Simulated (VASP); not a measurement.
# K2F (Fd-3m) in VASP: a series of runs, part 2 of 2

VASP 6.6.1.

**5. Relaxation of cell and atoms, PBE**

Input file INCAR:

```
SYSTEM = K2F
ALGO     = Normal         ! electronic algorithm
EDIFF    = 1E-7           ! SCF threshold, eV
EDIFFG   = -0.04          ! ionic threshold
ENCUT    = 600            ! plane-wave cutoff, eV
GGA      = PE             ! functional
IBRION   = 2              ! ionic algorithm
ISIF     = 3              ! what is computed and relaxed
ISMEAR   = 0              ! smearing method
LASPH    = .TRUE.         ! aspherical terms in the spheres
LCHARG   = .FALSE.        ! write CHGCAR
LREAL    = .FALSE.        ! projectors in reciprocal space
LWAVE    = .FALSE.        ! write WAVECAR
NELM     = 80             ! most SCF steps
NSW      = 90             ! ionic steps
PREC     = Accurate       ! precision mode
SIGMA    = 0.1            ! smearing width, eV
```

Input file KPOINTS:

```
k-points
0
G
  4 4 4
  0 0 0
```

Input file POSCAR:

```
K2F
1.0
    0.0000000000      4.3653428700      4.3653428700
    4.3653428700      0.0000000000      4.3653428700
    4.3653428700      4.3653428700      0.0000000000
K F
4 2
Direct
    0.6250000000      0.6250000000      0.6250000000
    0.1250000000      0.6250000000      0.6250000000
    0.6250000000      0.1250000000      0.6250000000
    0.6250000000      0.6250000000      0.1250000000
    0.0000000000      0.0000000000      0.0000000000
    0.2500000000      0.2500000000      0.2500000000
```

Started as:

```sh
> cat potpaw_PBE.64/K_sv/POTCAR potpaw_PBE.64/F/POTCAR > POTCAR
> mpirun -np 1 vasp_std > vasp.out
```

Wall time 2.1 min (1 thread of Intel Xeon 6975P-C (Granite Rapids), shared host); peak memory 0.37 GiB.

It converged, with:

```yaml
Free_energy: -12.2782 eV
Relaxed_volume: 42.58 Å³/atom
Relaxed_cell: a = 7.122 Å, b = 7.122 Å, c = 7.122 Å, α = 60.00°, β = 60.00°, γ = 60.00°
Space_group_after_relaxing_to_0.1_Å: Fd-3m (No. 227)
Energy_gained_by_relaxing: 213.2 meV/atom
Ionic_steps: 4
Pressure_after_relaxing: 0.0 GPa
Band_gap_on_the_k_mesh: zero (bands 25 and 26 overlap by 0.05 eV)
```

The path:
```tsv
step	energy change (eV)	largest force (eV/Å)	pressure (GPa)	volume (Å³)
1	0.0000	0.0000	5.26	166.37
2	-0.6451	0.0000	3.62	189.25
3	-1.2732	0.0000	0.27	248.49
4	-1.2791	0.0000	0.01	255.47
```

Final structure:
```
K F
1.0
     0.00000    5.03621    5.03621
     5.03621    0.00000    5.03621
     5.03621    5.03621    0.00000
K F
4 2
Direct
  0.62500 0.62500 0.62500
  0.12500 0.62500 0.62500
  0.62500 0.12500 0.62500
  0.62500 0.62500 0.12500
  0.00000 0.00000 0.00000
  0.25000 0.25000 0.25000
```

Levels at points of the mesh, in eV from the Fermi level:
```
           k point  band 21  band 22  band 23  band 24  band 25  band 26  band 27  band 28  band 29  band 30
(0.00, 0.00, 0.00)    -2.32    -2.20    -2.20    -2.20    -1.64     1.30     1.71     1.71     1.71     2.94
(0.50, 0.00, 0.00)    -2.33    -2.19    -2.19    -2.19    -0.68     0.52     1.93     1.93     2.14     2.16
(0.50, 0.50, 0.00)    -2.30    -2.30    -2.16    -2.16    -0.03    -0.03     2.04     2.04     2.12     2.12
```

Caveat: the volume moved by over 15 % at a fixed basis, so the end points are rough.

**6. Single point, PBE, collinear spin**

Input file INCAR:

```
SYSTEM = K2F
  ALGO = Normal
  EDIFF = 1E-6
  ENCUT = 520
  GGA = PE
  ISIF = 2
  ISMEAR = 0
  ISPIN = 2
  LASPH = .TRUE.
  LCHARG = .TRUE.
  LELF = .TRUE.
  LORBIT = 11
  LREAL = .FALSE.
  LVHAR = .TRUE.
  LWAVE = .FALSE.
  MAGMOM = 0 0 0 0 1 1
  NBANDS = 38
  NELM = 150
  PREC = Accurate
  SIGMA = 0.1
```

KPOINTS is that of step 5.

POSCAR is that of step 5.

Potentials or basis: VASP PAW PBE potentials, release 64 (K_sv, F).

Started as:

```sh
> cat potpaw_PBE.64/K_sv/POTCAR potpaw_PBE.64/F/POTCAR > POTCAR
> mpirun -np 1 vasp_std > vasp.out
```

OUTCAR:

```text
SYSTEM = K2F
   EDIFF = 1E-6
   ENCUT = 520
   GGA = PE
   ISIF = 2
   ISMEAR = 0
   ISPIN = 2
   LASPH = .TRUE.
   LORBIT = 11
   LREAL = .FALSE.
   NELM = 150
   PREC = Accurate

 ion  position               nearest neighbor table
   1  0.625  0.625  0.625-   2 3.09   3 3.09   4 3.09   4 3.09   3 3.09   2 3.09
   2  0.125  0.625  0.625-   1 3.09   4 3.09   3 3.09   1 3.09   3 3.09   4 3.09
   3  0.625  0.125  0.625-   1 3.09   4 3.09   1 3.09   2 3.09   4 3.09   2 3.09
   4  0.625  0.625  0.125-   1 3.09   1 3.09   2 3.09   3 3.09   3 3.09   2 3.09
   5  0.000  0.000  0.000-
   6  0.250  0.250  0.250-

  LATTYP: Found a face centered cubic cell.
 ALAT       =     8.7306857400

[... 865 lines left out ...]
      5.45668      5.45668      5.45668         0.000000     -0.000000     -0.000000
      5.45668      3.27401      3.27401         0.000000     -0.000000     -0.000000
      3.27401      5.45668      3.27401         0.000000     -0.000000     -0.000000
      3.27401      3.27401      5.45668         0.000000     -0.000000     -0.000000
      0.00000      0.00000      0.00000        -0.000000      0.000000     -0.000000
      2.18267      2.18267      2.18267         0.000000     -0.000000      0.000000
 -----------------------------------------------------------------------------------
    total drift:                                0.000000      0.000000     -0.000000

  FREE ENERGIE OF THE ION-ELECTRON SYSTEM (eV)
  ---------------------------------------------------
  free  energy   TOTEN  =       -10.9969351545 eV

  energy  without entropy=      -10.9859936150  energy(sigma->0) =      -10.99146438

 total charge

# of ion       s       p       d       tot
------------------------------------------
    1        2.010   5.543   0.067   7.620
    2        2.010   5.543   0.067   7.620
    3        2.010   5.543   0.067   7.620
    4        2.010   5.543   0.067   7.620
    5        1.736   4.267   0.000   6.003
    6        1.736   4.267   0.000   6.003
--------------------------------------------------
tot         11.514  30.704   0.267  42.485

 magnetization (x)

# of ion       s       p       d       tot
------------------------------------------
    1       -0.000   0.000   0.000   0.000
    2       -0.000   0.000   0.000   0.000
    3       -0.000   0.000   0.000   0.000
    4       -0.000   0.000   0.000   0.000
    5       -0.000   0.000   0.000   0.000
    6       -0.000   0.000   0.000   0.000
--------------------------------------------------
tot         -0.000   0.000   0.000   0.000
```

stdout:

```text
POSCAR found type information on POSCAR K F
 POSCAR found :  2 types and       6 ions
 scaLAPACK will be used
 LDA part: xc-table for (Slater+PW92), standard interpolation
 POSCAR, INCAR and KPOINTS ok, starting setup
 FFT: planning ... GRIDC
 FFT: planning ... GRID_SOFT
 FFT: planning ... GRID
 WAVECAR not read
 entering main loop
```

Run time: 63 s. Hardware: 1 thread of Intel Xeon 6975P-C (Granite Rapids), shared host; peak memory 0.42 GiB.

What came out:

| Property | Result |
| --- | --- |
| Free energy | -10.9969 eV |
| Pressure | 5.3 GPa |
| Band gap on the k mesh | zero (filled and empty bands overlap) |
| Net moment | 0.00 μB per cell |
| Valence electrons inside the program's atomic spheres | K 7.62; F 6.00 |

Levels at points of the mesh, in eV from the Fermi level:
Spin up:
```tsv
k point	band 21	band 22	band 23	band 24	band 25	band 26	band 27	band 28	band 29	band 30
(0.00, 0.00, 0.00)	-4.71	-4.43	-4.43	-4.43	-2.31	-0.44	0.72	0.72	0.72	1.91
(0.50, 0.00, 0.00)	-4.70	-4.43	-4.42	-4.42	-0.92	0.36	0.76	1.36	1.36	1.40
(0.50, 0.50, 0.00)	-4.61	-4.61	-4.39	-4.39	0.04	0.04	1.40	1.40	2.03	2.03
```
Spin down:
```tsv
k point	band 22	band 23	band 24	band 25	band 26	band 27	band 28	band 29
(0.00, 0.00, 0.00)	-4.43	-4.43	-4.43	-2.31	-0.44	0.72	0.72	0.72
(0.50, 0.00, 0.00)	-4.43	-4.42	-4.42	-0.92	0.36	0.76	1.36	1.36
(0.50, 0.50, 0.00)	-4.61	-4.39	-4.39	0.04	0.04	1.40	1.40	2.03
```

Caveat: the cell stands under pressure.

**7. Relaxation of cell and atoms, PBE**

This run uses another cell than the first one, of 43.85 Å³/atom.

Input file INCAR:

```
SYSTEM = K2F
PREC = Accurate ; ENCUT = 600
EDIFF = 1E-7 ; ISMEAR = 0
SIGMA = 0.1 ; LREAL = .False.
LASPH = .True. ; NELM = 80
ALGO = Normal ; ISIF = 3
LWAVE = .False. ; LCHARG = .False.
GGA = PE ; IBRION = 2
NSW = 100 ; EDIFFG = -0.01
```

Input file KPOINTS:

```
Automatic mesh
0
Gamma
  6 6 6
  0 0 0
```

Input file POSCAR:

```
K2F
1.0
    0.0000000000      5.0859061213      5.0859061213
    5.0859061213      0.0000000000      5.0859061213
    5.0859061213      5.0859061213      0.0000000000
K F
4 2
Direct
    0.1250000000      0.1250000000      0.1250000000
    0.6250000000      0.1250000000      0.1250000000
    0.1250000000      0.6250000000      0.1250000000
    0.1250000000      0.1250000000      0.6250000000
    0.5000000000      0.5000000000      0.5000000000
    0.7500000000      0.7500000000      0.7500000000
```

Potentials or basis: VASP PAW PBE potentials, release 64 (K_sv, F).

Started as:

```sh
> cat potpaw_PBE.64/K_sv/POTCAR potpaw_PBE.64/F/POTCAR > POTCAR
> mpirun -np 1 vasp_std > vasp.out
```

OUTCAR:

```text
SYSTEM = K2F
   PREC = Accurate
   ENCUT = 600
   EDIFF = 1E-7
   ISMEAR = 0
   LREAL = .False.
   LASPH = .True.
   NELM = 80
   ISIF = 3
   GGA = PE
   IBRION = 2
   NSW = 100
   EDIFFG = -0.01

 ion  position               nearest neighbor table
   1  0.125  0.125  0.125-   2 3.60   3 3.60   4 3.60   4 3.60   3 3.60   2 3.60
   2  0.625  0.125  0.125-   1 3.60   4 3.60   3 3.60   1 3.60   3 3.60   4 3.60
   3  0.125  0.625  0.125-   1 3.60   4 3.60   1 3.60   2 3.60   4 3.60   2 3.60
   4  0.125  0.125  0.625-   1 3.60   1 3.60   2 3.60   3 3.60   3 3.60   2 3.60
   5  0.500  0.500  0.500-
   6  0.750  0.750  0.750-

  LATTYP: Found a face centered cubic cell.
 ALAT       =    10.1718122426

  Lattice vectors:
[... 188 lines left out ...]
  --------------------------------------------------------------------------------------
  -------------------------------------------------------------------------------------
  Total        0.2999760      0.2999760      0.2999760      0.0000000      0.0000000      0.0000000
  in kB        1.8266781      1.8266781      1.8266781      0.0000000      0.0000000      0.0000000
  external PRESSURE =       1.8266781 kB  Pullay stress =       0.0000000 kB
[... 107 lines left out ...]
--------------------------------------- Ionic step        4  -------------------------------------------

 number of electron      49.9999999 magnetization

 Free energy of the ion-electron system (eV)
  ---------------------------------------------------
  ext. energy  EPLUGINS =         0.00000000
  ---------------------------------------------------
  free energy    TOTEN  =       -12.39509029 eV

  energy without entropy =      -12.38735607  energy(sigma->0) =      -12.39122318

 E-fermi :  -0.2984     XC(G=0):  -5.8522

 val. band max:       -0.3215248592   @ k =   0.5000   0.5000   0.0000
 cond. band min:      -0.2926689662   @ k =  -0.3333   0.5000   0.1667
 fundamental gap:      0.0288558930
 Fermi energy:        -0.2983626852

 k-point     1 :       0.0000    0.0000    0.0000
  band No.  band energies     occupation
      1     -32.9880      2.00000
      2     -32.9231      2.00000
      3     -32.9231      2.00000
      4     -32.9231      2.00000
      5     -20.5614      2.00000
      6     -20.5552      2.00000
[... 550 lines left out ...]
  FREE ENERGIE OF THE ION-ELECTRON SYSTEM (eV)
  ---------------------------------------------------
  free  energy   TOTEN  =       -12.3950902896 eV

  energy  without entropy=      -12.3873560743  energy(sigma->0) =      -12.39122318

 reached required accuracy - stopping structural energy minimisation
```

It took 5.7 min on 1 thread of Intel Xeon 6975P-C (Granite Rapids), shared host; peak memory 0.59 GiB.

Results:

| Property | Result |
| --- | --- |
| Free energy | -12.3951 eV |
| Relaxed volume | 45.51 Å³/atom |
| Relaxed cell | a = 7.282 Å, b = 7.282 Å, c = 7.282 Å, α = 60.00°, β = 60.00°, γ = 60.00° |
| Space group after relaxing (to 0.1 Å) | Fd-3m (No. 227) |
| Energy gained by relaxing | 0.9 meV/atom |
| Ionic steps | 4 |
| Pressure after relaxing | 0.0 GPa |
| Band gap on the k mesh | zero (bands 25 and 26 overlap by 0.03 eV) |

The path:
| step | energy change (eV) | largest force (eV/Å) | pressure (GPa) | volume (Å³) |
| --- | --- | --- | --- | --- |
| 1 | 0.0000 | 0.0000 | 0.18 | 263.11 |
| 2 | -0.0019 | 0.0000 | 0.14 | 265.02 |
| 3 | -0.0052 | 0.0000 | 0.04 | 270.80 |
| 4 | -0.0055 | 0.0000 | 0.00 | 273.07 |

Final structure:
```cif
data_structure
_symmetry_space_group_name_H-M 'P 1'
_symmetry_Int_Tables_number 1
_cell_length_a 7.2822
_cell_length_b 7.2822
_cell_length_c 7.2822
_cell_angle_alpha 60.000
_cell_angle_beta 60.000
_cell_angle_gamma 60.000
_cell_volume 273.07
loop_
_atom_site_label
_atom_site_type_symbol
_atom_site_fract_x
_atom_site_fract_y
_atom_site_fract_z
_atom_site_occupancy
K1 K 0.12500 0.12500 0.12500 1
K2 K 0.62500 0.12500 0.12500 1
K3 K 0.12500 0.62500 0.12500 1
K4 K 0.12500 0.12500 0.62500 1
F1 F 0.50000 0.50000 0.50000 1
F2 F 0.75000 0.75000 0.75000 1
```

**8. Overview**

```tsv
task	spin	cell	k mesh	cutoff (eV)	gap on the mesh (eV)	pressure (GPa)	relaxed volume (Å³/atom)
single point	off	a = 6.174 Å, angles 60.0°, 6 atoms	4 × 4 × 4	520	none	5.3	-
single point	off	a = 7.193 Å, angles 60.0°, 6 atoms	4 × 4 × 4	520	none	0.2	-
single point	off	a = 7.301 Å, angles 60.0°, 6 atoms	6 × 6 × 6	520	none	0.0	-
relaxation of cell and atoms	off	relaxed from a = 6.174 Å, angles 60.0°, 6 atoms	4 × 4 × 4	600	none	0.0	42.58
single point	collinear	a = 6.174 Å, angles 60.0°, 6 atoms	4 × 4 × 4	520	none	5.3	-
relaxation of cell and atoms	off	relaxed from a = 7.193 Å, angles 60.0°, 6 atoms	6 × 6 × 6	600	none	0.0	45.51
```

Alike in all rows: level PBE; potentials or basis VASP PAW PBE potentials, release 64 (K_sv, F); smearing gaussian 0.1 eV.

Caveats: the cell stands under pressure (at least some runs); the volume moved by over 15 % at a fixed basis, so the end points are rough (at least some runs).

Absolute energies hang on the potentials; compare differences alone.

The gap in the log of VASP goes by the Fermi energy; the results here count the filled bands.